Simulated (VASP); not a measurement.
Here is a VASP 6.6.1 calculation.

The input INCAR:

```
SYSTEM = Ho2O
ALGO = Normal
EDIFF = 1E-7
EDIFFG = -0.08
ENCUT = 600
GGA = PE
GGA_COMPAT = .FALSE.
IBRION = 2
ISIF = 3
ISMEAR = 0
LASPH = .TRUE.
LCHARG = .FALSE.
LMAXMIX = 6
LREAL = .FALSE.
LWAVE = .FALSE.
NELM = 200
NELMIN = 4
NSW = 36
PREC = Accurate
SIGMA = 0.2
```

Contents of KPOINTS:

```
k-points
0
G
  6 6 4
  0 0 0
```

POSCAR

```
Ho2O
1.0
    2.8203458900     -2.2702096200      0.0000000000
    2.8203458900      2.2702096200      0.0000000000
   -1.9008200800      0.0000000000      5.3409653800
Ho O
2 1
Direct
    0.6513397000      0.6513397000      0.2176675900
    0.1447102100      0.1447102100      0.5618953700
    0.1337394200      0.1337394200      0.1155988600
```

Potentials or basis: VASP PAW PBE potentials, release 64 (Ho_3, O), 4f in core.

The run is started by

```sh
$ cat potpaw_PBE.64/Ho_3/POTCAR potpaw_PBE.64/O/POTCAR > POTCAR
$ mpirun -np 1 vasp_std > vasp.out
```

**Question.** What does it give for the band gap on the k mesh?

**Answer.** Zero (bands 12 and 13 overlap by 1.73 eV).

**Question.** What does it give for the space group after relaxing (to 0.1 Å)?

**Answer.** P4/mmm (No. 123).

**Question.** What does it give for the relaxed volume?

**Answer.** 19.18 Å³/atom.

Stress tensor (GPa, compression positive):
```
 0.15  0.00  0.31
 0.00  0.22  0.00
 0.31  0.00 -0.13
```

Caveat: the volume moved by over 15 % at a fixed basis, so the end points are rough; spin-orbit coupling is left out, which moves the levels of the heavy elements; the 4f electrons are frozen in the core, so they carry no moment and show no levels; the run has no spin polarisation. Spin polarisation is off, so any magnetic state and its effect on volume and gap are missing.

The PBE cell relaxation behind this (3 atoms in its input) took 16 min on one MPI rank of Intel Xeon Platinum 8259CL (Skylake/Cascade Lake). The host was shared, so the time is rough.
